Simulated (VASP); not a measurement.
Crystal: CuO.

```xyz
4
Lattice="3.1755 0.0000 0.0000 0.0000 3.1755 0.0000 0.0000 0.0000 4.6495" Properties=species:S:1:pos:R:3 pbc="T T T"
Cu    0.0000    0.0000    0.0000
Cu    1.5877    1.5877    0.0000
O     1.5877    0.0000    1.2414
O     0.0000    1.5877    3.4081
```

Base run:

| Item | Value |
| --- | --- |
| Program | VASP 6.6.1 |
| Functional | PBE |
| Potentials or basis | VASP PAW PBE potentials, release 64 (Cu_sv_GW, O) |
| Cutoff | 820 eV |
| k mesh | 8 × 8 × 6 |
| Occupations | fermi-dirac, width 0.05 eV |
| Spin | no spin polarisation |
| Hubbard terms | Cu d U = 8.0 eV |

Its results: band gap on the k mesh zero (bands 25 and 26 overlap by 1.50 eV); pressure 12.6 GPa; largest force 0.960 eV/Å.

Task: The run is repeated on the same cell with these changes: functional from PBE to r2SCAN; cutoff from 820 eV to 900 eV; hubbard terms from Cu d U = 8.0 eV to Cu d U = 5.3 eV. What comes out?

Result: Band gap on the k mesh zero (bands 25 and 26 overlap by 1.40 eV); pressure 7.7 GPa; largest force 1.506 eV/Å.

Several settings changed at once.

Caveats: U without spin polarisation on a metal has little footing; the stress differs along the axes, from -10 to 24 GPa (at least some runs); the stress differs along the axes, from -16 to 20 GPa (at least some runs); the PAW data sets were made with another functional, which shifts forces and pressure a little (at least some runs).

Wall-clock times with 4 atoms in the input: PBE+U single point, 1.8 min on one MPI rank of AMD EPYC 9R45 (Zen 5); r2SCAN+U single point, 7 min on one MPI rank of Intel Xeon 6975P-C (Granite Rapids). Launch command: `mpirun -np 1 vasp_std > vasp.out`. This isn't a like-for-like benchmark. The hosts were shared with other jobs.
